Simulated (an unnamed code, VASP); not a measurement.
## One calculation of SiBr5, two programs

```
CELL_PARAMETERS angstrom
0.00000 4.60191 4.60191
4.60191 0.00000 4.60191
4.60191 4.60191 0.00000
ATOMIC_POSITIONS crystal
Si 0.75000 0.75000 0.75000
Br 0.25000 0.25000 0.25000
Br 0.89147 0.89147 0.89147
Br 0.89147 0.89147 0.32560
Br 0.89147 0.32560 0.89147
Br 0.32560 0.89147 0.89147
```

Alike in both runs: task relaxation of cell and atoms; functional PBE; k mesh 4 × 4 × 4; occupations gaussian, width 0.1 eV; no spin polarisation.

|  | VASP | unnamed code |
| --- | --- | --- |
| version | VASP 6.6.1 | unnamed code |
| potentials or method | VASP PAW PBE potentials, release 64 (Si, Br) | scalar-relativistic, plane waves, PAW |
| plane-wave cutoff (eV) | 600 | 420 |
| valence electrons in the cell | 39 | 39 |

VASP gave:

| Quantity | Value |
| --- | --- |
| relaxed volume (Å³/atom) | 52.69 |
| relaxed length of the cell vector where the two differ most in proportion (Å) | 7.647 |

Task: Which values does the unnamed code return?

Result: Relaxed volume (Å³/atom): 49.75; relaxed length of the cell vector where the two differ most in proportion (Å): 7.502.

Noted on VASP's run: the volume moved by over 15 %.

Run times:

|  | VASP | unnamed code |
| --- | --- | --- |
| wall time | not given | 65 s |
| run on | 1 core | 1 thread |
| processor | virtual AMD Turin | Intel Xeon at 2.5 GHz (Skylake/Cascade Lake) |
| launch command | `mpirun -np 1 vasp_std > vasp.out` | `dft run input.yaml --threads 1 --pin off --max-ram 2560MiB --backend cpu --events-out ev --progress --plain --runs-dir out` |

Each time is that of a single run on a host shared with other jobs, which can slow it. The unnamed code's time covers its whole relaxation, of 6 steps. The unnamed code was a development build.
